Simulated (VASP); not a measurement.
Input of a VASP 6.6.1 run:

INCAR

```
SYSTEM = BaO
ALGO = Normal ; EDIFF = 1E-8
ENCUT = 520 ; GGA_COMPAT = .False.
ISIF = 2 ; ISMEAR = -1
LASPH = .True. ; LCHARG = .False.
LEFG = .True. ; LREAL = .False.
LWAVE = .False. ; NBANDS = 15
NELM = 120 ; PREC = Accurate
SIGMA = 0.02
```

File KPOINTS:

```
k-points
0
Gamma
  8 8 8
  0 0 0
```

The input POSCAR:

```
BaO
1.0
    0.0000000000      2.7500000000      2.7500000000
    2.7500000000      0.0000000000      2.7500000000
    2.7500000000      2.7500000000      0.0000000000
Ba O
1 1
Direct
    0.0000000000      0.0000000000      0.0000000000
    0.5000000000      0.5000000000      0.5000000000
```

Potentials or basis: VASP PAW LDA potentials, release 64 (Ba_sv, O).

Command:

```console
$ cat potpaw_LDA.64/Ba_sv/POTCAR potpaw_LDA.64/O/POTCAR > POTCAR
$ mpirun -np 1 vasp_std > vasp.out
```

(1) What does it give for the pressure?

(2) Estimate the band gap on the k mesh.

Results:

(1) -0.9 GPa.

(2) 1.75 eV.

Caveat: spin-orbit coupling is left out, which moves the levels of the heavy elements.

The VASP run behind this (2 atoms in its input) took 24 s on one MPI rank of Intel Xeon Platinum 8259CL (Skylake/Cascade Lake). The host was shared with other jobs.
